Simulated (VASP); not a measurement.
# CdS (I-4m2) in VASP: notebook, part 2 of 2

VASP 6.6.1. Earlier steps stand in the parts before.

**3. Relaxation of the atoms, PBE (z stretched by -1 %)**

INCAR

```
SYSTEM = CdS
PREC     = Accurate       ! precision mode
ENCUT    = 520            ! plane-wave cutoff, eV
EDIFF    = 1E-6           ! SCF threshold, eV
ISMEAR   = -1             ! smearing method
SIGMA    = 0.02           ! smearing width, eV
LREAL    = .False.        ! projectors in reciprocal space
LASPH    = .True.         ! aspherical terms in the spheres
NELM     = 60             ! most SCF steps
ALGO     = Normal         ! electronic algorithm
ISIF     = 2              ! what is computed and relaxed
LWAVE    = .False.        ! write WAVECAR
LCHARG   = .False.        ! write CHGCAR
GGA      = PE             ! functional
IBRION   = 2              ! ionic algorithm
NSW      = 80             ! ionic steps
EDIFFG   = -0.02          ! ionic threshold
```

KPOINTS

```
regular mesh
0
Gamma
  13 13 13
  0 0 0
```

POSCAR

```
CdS
1.0
    0.0000000000      2.9165000000      2.8873350000
    2.9165000000      0.0000000000      2.8873350000
    2.9165000000      2.9165000000      0.0000000000
Cd S
1 1
Direct
    0.0000000000      0.0000000000      0.0000000000
    0.2500000000      0.2500000000      0.2500000000
```

Potentials or basis: VASP PAW PBE potentials, release 64 (Cd, S).

Command:

```bash
$ cat potpaw_PBE.64/Cd/POTCAR potpaw_PBE.64/S/POTCAR > POTCAR
$ mpirun -np 1 vasp_std > vasp.out
```

OUTCAR:

```text
SYSTEM = CdS
   PREC = Accurate
   ENCUT = 520
   EDIFF = 1E-6
   ISMEAR = -1
   LREAL = .False.
   LASPH = .True.
   NELM = 60
   ISIF = 2
   GGA = PE
   IBRION = 2
   NSW = 80
   EDIFFG = -0.02

 ion  position               nearest neighbor table
   1  0.000  0.000  0.000-   2 2.52   2 2.52   2 2.52   2 2.52
   2  0.250  0.250  0.250-   1 2.52   1 2.52   1 2.52   1 2.52

  LATTYP: Found a body centered tetragonal cell.
 ALAT       =     4.1245538547
 C/A-ratio  =     1.4000714267

  Lattice vectors:

 A1 = (   0.0000000000,  -2.9165000000,  -2.8873350000)
 A2 = (   0.0000000000,   2.9165000000,  -2.8873350000)
 A3 = (   2.9165000000,   0.0000000000,   2.8873350000)

Analysis of symmetry for initial positions (statically):
=====================================================================
 Subroutine PRICEL returns:
 Original cell was already a primitive cell.

 Routine SETGRP: Setting up the symmetry group for a
 body centered tetragonal supercell.

 Subroutine GETGRP returns: Found  8 space group operations
 (whereof  8 operations were pure point group operations)
 out of a pool of 16 trial point group operations.

The static configuration has the point symmetry D_2d.

Analysis of symmetry for dynamics (positions and initial velocities):
=====================================================================
 Subroutine PRICEL returns:
 Original cell was already a primitive cell.

 Routine SETGRP: Setting up the symmetry group for a
 body centered tetragonal supercell.

 Subroutine GETGRP returns: Found  8 space group operations
 (whereof  8 operations were pure point group operations)
 out of a pool of 16 trial point group operations.

The dynamic configuration has the point symmetry D_2d.

 Subroutine INISYM returns: Found  8 space group operations
 (whereof  8 operations are pure point group operations),
 and found     1 'primitive' translations

----------------------------------------------------------------------------------------

                                     Primitive cell
[... 116 lines left out ...]
   GGA     = PE    functional components
   LHFCALC =     F    Hartree Fock is set to
   AEXX    =    0.0000 exact exchange contribution
   IVDW    =     0    specifies the selected vdW correction
   LEPSILON=     F    determine dielectric tensor
   LRPA    =     F    only Hartree local field effects (RPA)
 conjugate gradient relaxation of ions
 non-spin polarized calculation
  energy-cutoff  :      520.00
  volume of cell :       49.12
 maximum number of plane-waves:      1355
   NGX = 15   NGY = 15   NGZ = 15

 number of electron      18.0000003 magnetization

 Free energy of the ion-electron system (eV)
  ---------------------------------------------------
  ext. energy  EPLUGINS =         0.00000000
  ---------------------------------------------------
  free energy    TOTEN  =        -6.11035321 eV

  energy without entropy =       -6.11035321  energy(sigma->0) =       -6.11035321

 E-fermi :   1.7897     XC(G=0):  -9.1973

 val. band max:        1.4204195605   @ k =   0.0000   0.0000   0.0000
 cond. band min:       2.5724082531   @ k =   0.0000   0.0000   0.0000
 fundamental gap:      1.1519886926
 Fermi energy:         1.7896976281

 k-point     1 :       0.0000    0.0000    0.0000
  band No.  band energies     occupation
      1     -11.0313      2.00000
      2      -6.3663      2.00000
      3      -6.3663      2.00000
      4      -6.3602      2.00000
      5      -5.8727      2.00000
      6      -5.8684      2.00000
      7       1.3908      2.00000
      8       1.3908      2.00000
      9       1.4204      2.00000
     10       2.5724      0.00000
     11       7.9451      0.00000
     12       7.9451      0.00000
     13       7.9476      0.00000
[... 354 lines left out ...]
  band No.  band energies     occupation
      1     -10.5864      2.00000
      2      -6.2227      2.00000
      3      -6.1932      2.00000
      4      -5.9168      2.00000
      5      -5.8211      2.00000
      6      -5.5502      2.00000
      7      -2.6009      2.00000
      8       0.0652      2.00000
      9       0.3270      2.00000
     10       5.2046      0.00000
     11       7.4489      0.00000
     12       8.8087      0.00000
     13       9.0238      0.00000

 [... further k-points ...]
[... 5 lines left out ...]
  --------------------------------------------------------------------------------------
  -------------------------------------------------------------------------------------
  Total        1.1820060      1.1820060      1.2278348      0.0000000      0.0000000      0.0000000
  in kB       38.5548599     38.5548599     40.0497119      0.0000000      0.0000000      0.0000000
  external PRESSURE =      39.0531439 kB  Pullay stress =       0.0000000 kB

 VOLUME and BASIS-vectors are now :
 -----------------------------------------------------------------------------
  energy-cutoff  :      520.00
  volume of cell :       49.12
      direct lattice vectors                 reciprocal lattice vectors
     0.000000000  2.916500000  2.887335000    -0.171438368  0.171438368  0.173170069
     2.916500000  0.000000000  2.887335000     0.171438368 -0.171438368  0.173170069
     2.916500000  2.916500000  0.000000000     0.171438368  0.171438368 -0.173170069

 POSITION                                       TOTAL-FORCE (eV/Angst)
 -----------------------------------------------------------------------------------
      0.00000      0.00000      0.00000         0.000000      0.000000     -0.000000
      1.45825      1.45825      1.44367        -0.000000     -0.000000      0.000000
 -----------------------------------------------------------------------------------
    total drift:                               -0.000000     -0.000000     -0.000000

  FREE ENERGIE OF THE ION-ELECTRON SYSTEM (eV)
  ---------------------------------------------------
  free  energy   TOTEN  =        -6.1103532109 eV

  energy  without entropy=       -6.1103532109  energy(sigma->0) =       -6.11035321

 reached required accuracy - stopping structural energy minimisation
```

OSZICAR:

```text
N       E                     dE             d eps       ncg     rms          rms(c)
DAV:   1     0.112322901619E+03    0.11232E+03   -0.92594E+03  5176   0.127E+03
DAV:   2    -0.169947713361E+01   -0.11402E+03   -0.10907E+03  5806   0.300E+02
DAV:   3    -0.661639846099E+01   -0.49169E+01   -0.49033E+01  6121   0.646E+01
DAV:   4    -0.665258402872E+01   -0.36186E-01   -0.36176E-01  5811   0.555E+00
DAV:   5    -0.665310250402E+01   -0.51848E-03   -0.51847E-03  6196   0.646E-01    0.831E+00
DAV:   6    -0.612924848650E+01    0.52385E+00   -0.10375E+00  7251   0.143E+01    0.657E+00
DAV:   7    -0.611010406482E+01    0.19144E-01   -0.22038E-01  5291   0.377E+00    0.325E+00
DAV:   8    -0.611037960419E+01   -0.27554E-03   -0.21800E-02  5586   0.227E+00    0.320E-01
DAV:   9    -0.611015001925E+01    0.22958E-03   -0.30761E-03  6026   0.953E-01    0.819E-02
DAV:  10    -0.611028545388E+01   -0.13543E-03   -0.30679E-04  5361   0.196E-01    0.766E-02
DAV:  11    -0.611036209250E+01   -0.76639E-04   -0.12527E-04  5209   0.132E-01    0.202E-02
DAV:  12    -0.611035208845E+01    0.10004E-04   -0.58468E-05  6226   0.113E-01    0.945E-03
DAV:  13    -0.611035327971E+01   -0.11913E-05   -0.54389E-06  5201   0.188E-02    0.700E-03
DAV:  14    -0.611035321094E+01    0.68771E-07   -0.14649E-07  3053   0.400E-03
   1 F= -.61103532E+01 E0= -.61103532E+01  d E =-.611035E+01
```

CONTCAR:

```text
CdS
   1.00000000000000
     0.0000000000000000    2.9165000000000001    2.8873350000000002
     2.9165000000000001    0.0000000000000000    2.8873350000000002
     2.9165000000000001    2.9165000000000001    0.0000000000000000
  Cd              S
     1     1
Direct
     0.0000000000000000    0.0000000000000000    0.0000000000000000
     0.2500000000000000    0.2500000000000000    0.2500000000000000

  0.00000000E+00  0.00000000E+00  0.00000000E+00
  0.00000000E+00  0.00000000E+00  0.00000000E+00
```

Wall time 2.1 min (1 thread of Oxide Virtual Turin-like, shared host); peak memory 0.24 GiB.

Results:

- Free energy: -6.1104 eV
- Pressure after relaxing: 3.9 GPa
- Band gap on the k mesh: 1.15 eV

Final structure:
```cif
data_structure
_symmetry_space_group_name_H-M 'P 1'
_symmetry_Int_Tables_number 1
_cell_length_a 4.1040
_cell_length_b 4.1040
_cell_length_c 4.1246
_cell_angle_alpha 59.834
_cell_angle_beta 59.834
_cell_angle_gamma 60.332
_cell_volume 49.12
loop_
_atom_site_label
_atom_site_type_symbol
_atom_site_fract_x
_atom_site_fract_y
_atom_site_fract_z
_atom_site_occupancy
Cd1 Cd 0.00000 0.00000 0.00000 1
S1 S 0.25000 0.25000 0.25000 1
```

Levels at points of the mesh, in eV from the valence-band top:
| k point | band 7 | band 8 | band 9 | band 10 | band 11 | band 12 |
| --- | --- | --- | --- | --- | --- | --- |
| (0.00, 0.00, 0.00) | -0.03 | -0.03 | 0.00 | 1.15 | 6.52 | 6.52 |

Caveat: the cell differs from its parent crystal (z stretched by -1 %). A k mesh can miss the band edges.
